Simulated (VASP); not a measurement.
**Sc3PdRu: relaxation of cell and atoms with PBE**

The system is Sc3PdRu.

```xyz
5
Lattice="4.3215 0.0000 0.0000 0.0000 4.3215 0.0000 0.0000 0.0000 4.3215" Properties=species:S:1:pos:R:3 pbc="T T T"
Sc    0.0000    2.1607    2.1607
Sc    2.1607    0.0000    2.1607
Sc    2.1607    2.1607    0.0000
Ru    2.1607    2.1607    2.1607
Pd    0.0000    0.0000    0.0000
```

* Program: VASP 6.6.1
* Task: relaxation of cell and atoms
* Functional: PBE
* Potentials or basis: VASP PAW PBE potentials, release 64 (Sc_sv, Ru_pv, Pd)
* Cutoff: 500 eV
* k mesh: 4 × 4 × 4
* Occupations: gaussian, width 0.1 eV
* Spin: no spin polarisation
* Dipole correction: no
* Further INCAR settings: ALGO = Normal; EDIFF = 1e-07; IBRION = 2; EDIFFG = -0.04; NSW = 90; ISIF = 3

```json
{
 "Relaxed volume": "23.69 Å³/atom",
 "Relaxed cell": "a = 4.911 Å, b = 4.911 Å, c = 4.911 Å, α = 90.00°, β = 90.00°, γ = 90.00°",
 "Space group after relaxing (to 0.1 Å)": "Pm-3m (No. 221)",
 "Energy gained by relaxing": "956.6 meV/atom",
 "Ionic steps": "4",
 "Pressure after relaxing": "-0.1 GPa",
 "Band gap on the k mesh": "zero (an odd number of electrons rules out a gap without spin polarisation)"
}
```

Step by step:
| step | energy change (eV) | largest force (eV/Å) | pressure (GPa) | volume (Å³) |
| --- | --- | --- | --- | --- |
| 1 | 0.0000 | 0.0000 | 53.33 | 80.70 |
| 2 | -2.6192 | 0.0000 | -12.30 | 161.12 |
| 3 | -4.7807 | 0.0000 | -0.67 | 119.33 |
| 4 | -4.7828 | 0.0000 | -0.12 | 118.46 |

Final structure:
```
Sc Ru Pd
1.0
     4.91119    0.00000    0.00000
     0.00000    4.91119    0.00000
     0.00000    0.00000    4.91119
Sc Ru Pd
3 1 1
Direct
  0.00000 0.50000 0.50000
  0.50000 0.00000 0.50000
  0.50000 0.50000 0.00000
  0.50000 0.50000 0.50000
  0.00000 0.00000 0.00000
```

Levels at points of the mesh, in eV from the Fermi level:
| k point | band 24 | band 25 | band 26 | band 27 | band 28 | band 29 | band 30 | band 31 | band 32 | band 33 |
| --- | --- | --- | --- | --- | --- | --- | --- | --- | --- | --- |
| (0.00, 0.00, 0.00) | -1.65 | -1.65 | -1.65 | -1.60 | 0.84 | 0.84 | 1.43 | 1.43 | 1.43 | 2.32 |
| (0.50, 0.00, 0.00) | -1.84 | -1.81 | -1.65 | -1.47 | -0.23 | 0.87 | 0.87 | 1.36 | 1.41 | 1.45 |
| (0.50, 0.50, 0.00) | -1.53 | -1.49 | -1.49 | -1.20 | -0.51 | -0.39 | 0.09 | 0.48 | 0.67 | 0.67 |
| (0.50, 0.50, 0.50) | -1.58 | -1.14 | -1.14 | -0.42 | -0.39 | -0.39 | -0.39 | 1.20 | 1.20 | 1.20 |

It took 4.7 min on 1 thread of Intel Xeon 8481C, on a shared host, peak memory 0.19 GiB.

Caveat: the k points lie up to 0.32 Å⁻¹ apart in the final cell, too coarse for converged energies and pressures of a metal; the volume moved by over 15 % at a fixed basis, so the end points are rough.
